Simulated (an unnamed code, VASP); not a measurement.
# Two plane-wave programs on Al

The input INCAR:

```
  PREC = Accurate
  ENCUT = 600
  EDIFF = 1E-6
  ISMEAR = 0
  SIGMA = 0.1
  LREAL = False
  LASPH = True
  NELM = 80
  ALGO = Fast
  ISIF = 3
  LWAVE = False
  LCHARG = False
  IBRION = 2
  NSW = 100
  EDIFFG = -0.002
```

The input KPOINTS:

```
Automatic mesh
0
Gamma
  18 18 18
```

POSCAR

```
Al
1.0
    0.0000000000      2.0248050000      2.0248050000
    2.0248050000      0.0000000000      2.0248050000
    2.0248050000      2.0248050000      0.0000000000
Al
1
Direct
    0.0000000000      0.0000000000      0.0000000000
```

Input for the unnamed code:

```yaml
crystal:
  lattice:
    - [0.0, 2.024805, 2.024805]
    - [2.024805, 0.0, 2.024805]
    - [2.024805, 2.024805, 0.0]
  atoms:
    - { symbol: Al, position: [0.0, 0.0, 0.0] }
basis:
  ecutwfc: 420
kpoints:
  mp_grid: { grid: [18, 18, 18] }
hamiltonian:
  xc: lda
  pseudopotentials: { kind: paw, paw: { folder: soft_1 } }
scf:
  occupations: { method: gaussian, width: 0.1 }
output:
  forces: true
  stress: true
  eigenvalues: true
  write_density: true
  write_potential: true
  elf: true
  volumetric_format: npy
relax:
  adjacent_minimum: "off"
  f_tol: 0.002
  max_steps: 80
  cell: { stress_tol: 0.02 }
```

Alike in both runs: task relaxation of cell and atoms; functional LDA; k mesh 18 × 18 × 18; occupations gaussian, width 0.1 eV; no spin polarisation.

|  | VASP | unnamed code |
| --- | --- | --- |
| version | VASP 6.6.1 | unnamed code |
| potentials or method | VASP PAW LDA potentials, release 64 (Al), cutoff 600 eV | scalar-relativistic, plane waves, PAW |
| valence electrons in the cell | 3 | 3 |

```csv
,VASP,unnamed code,unnamed code less VASP
"gap on the k mesh at the Fermi level, each at its own relaxed structure (eV)",none,none,-
relaxed volume (Å³/atom),15.82,15.80,-0.014
relaxed cell length with the largest relative difference (Å),2.818,2.817,-0.0008
```

LDA's correlation is that of Perdew and Zunger in VASP and of Perdew and Wang (1992) in the unnamed code. A gap of «none» marks a metal or a gap that the smearing closes.

Time and hardware:

|  | unnamed code | VASP |
| --- | --- | --- |
| wall time | 3 s | not given |
| run on | 2 threads | 1 core |
| processor | Intel Xeon at 2.3 GHz | Intel Xeon 6455B |
| launch command | `dft run input.yaml --threads 2 --pin off --max-ram 6144MiB --backend cpu --events-out ev --progress --plain --runs-dir out` | `mpirun -np 1 vasp_std > vasp.out` |

Each time is that of a single run on a host shared with other jobs, which can slow it. The unnamed code's time covers its whole relaxation, of 5 steps. The unnamed code was a development build.
